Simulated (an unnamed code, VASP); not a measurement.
One calculation of Al3Cu, two programs

Contents of POSCAR:

```
Al3Cu
1.0
    2.7556511709      0.0068593713      0.0121407218
    0.0068593713      2.8282971855      0.0047033599
    0.0328311123      0.0127188925      7.5882174053
Al Cu
3 1
Direct
   -0.0228853893     -0.0222252180      0.4968470408
    0.4830251217      0.4898903899      0.2382610015
    0.4760903076      0.5384974517      0.7670720734
    0.0095014776      0.0128975920      0.0065834851
```

Contents of INCAR.step1:

```
SYSTEM = Al3Cu
PREC     = Accurate       ! precision mode
ENCUT    = 520            ! plane-wave cutoff, eV
ISMEAR   = 0              ! smearing method
SIGMA    = 0.1            ! smearing width, eV
LREAL    = .False.        ! projectors in reciprocal space
LASPH    = .True.         ! aspherical terms in the spheres
NELM     = 60             ! most SCF steps
NBANDS   = 18             ! bands
GGA      = PE             ! functional
ALGO     = Normal         ! electronic algorithm
EDIFF    = 1E-4           ! SCF threshold, eV
LWAVE    = .True.         ! write WAVECAR
LCHARG   = .False.        ! write CHGCAR
```

File INCAR.step2:

```
SYSTEM = Al3Cu
PREC     = Accurate       ! precision mode
ENCUT    = 520            ! plane-wave cutoff, eV
EDIFF    = 1E-6           ! SCF threshold, eV
ISMEAR   = 0              ! smearing method
SIGMA    = 0.1            ! smearing width, eV
LREAL    = .False.        ! projectors in reciprocal space
LASPH    = .True.         ! aspherical terms in the spheres
NELM     = 60             ! most SCF steps
ALGO     = Normal         ! electronic algorithm
ISIF     = 2              ! what is computed and relaxed
LWAVE    = .False.        ! write WAVECAR
LCHARG   = .True.         ! write CHGCAR
METAGGA  = R2SCAN         ! meta-GGA
LMIXTAU  = .True.       
LELF     = .True.         ! ELF
LVHAR    = .True.       
NBANDS   = 18             ! bands
ISTART   = 1
```

KPOINTS

```
regular mesh
0
Gamma
  1 1 1
  0 0 0
```

Input for the unnamed code:

```yaml
crystal:
  lattice:
    - [2.7556511709, 0.0068593713, 0.0121407218]
    - [0.0068593713, 2.8282971855, 0.0047033599]
    - [0.0328311123, 0.0127188925, 7.5882174053]
  atoms:
    - { symbol: Al, position: [-0.0228853893, -0.022225218, 0.4968470408] }
    - { symbol: Al, position: [0.4830251217, 0.4898903899, 0.2382610015] }
    - { symbol: Al, position: [0.4760903076, 0.5384974517, 0.7670720734] }
    - { symbol: Cu, position: [0.0095014776, 0.012897592, 0.0065834851] }
basis:
  ecutwfc: 500
kpoints:
  mp_grid: { grid: [1, 1, 1] }
hamiltonian:
  xc: r2scan
scf:
  occupations: { method: gaussian, width: 0.1 }
output:
  forces: true
  stress: true
  eigenvalues: true
```

Change from the starting cell: kmesh displaced: [1, 1, 1] Gamma-centred.

Alike in both runs: task single point; functional r2SCAN; k mesh 1 × 1 × 1; occupations gaussian, width 0.1 eV; no spin polarisation.

|  | VASP | unnamed code |
| --- | --- | --- |
| version | VASP 6.6.1 | unnamed code |
| potentials or method | VASP PAW PBE potentials, release 64 (Al, Cu), cutoff 520 eV | scalar-relativistic, plane waves, PAW |
| valence electrons in the cell | 20 | 28 |

The unnamed code gave:

```
gap on the k mesh at the Fermi level (eV)                     : 3.00
least direct gap on the mesh (eV)                             : 3.00
pressure (GPa)                                                : -16.1
traceless stress, the component that is largest in VASP (GPa) : 183.57
rms of the force components (eV/Å)                            : 2.819
```

Problem. Which values does VASP return?

Solution. gap on the k mesh at the Fermi level (eV): 3.01; least direct gap on the mesh (eV): 3.01; pressure (GPa): -16.9; traceless stress, the component that is largest in VASP (GPa): 183.97; rms of the force components (eV/Å): 2.812.

VASP's potentials were made for PBE, not for r2SCAN. Atom by atom the forces differ by 0.008 eV/Å (rms over components). VASP's potentials hold 20 valence electrons a cell and the unnamed code's 28, so a difference there can come from the potentials and not from the codes.

The k mesh is coarse, so the values compare programs but aren't converged.

Cost of the runs:

- unnamed code: 12 s of wall time on 1 thread of an AMD EPYC (Zen 3), started by `dft run input.yaml --threads 1 --pin off --max-ram 2560MiB --backend cpu --events-out ev --progress --plain --runs-dir out`.

Each run was timed once on a host shared with other jobs, which can slow it. A time includes anything else that the run computed. The unnamed code was a development build.
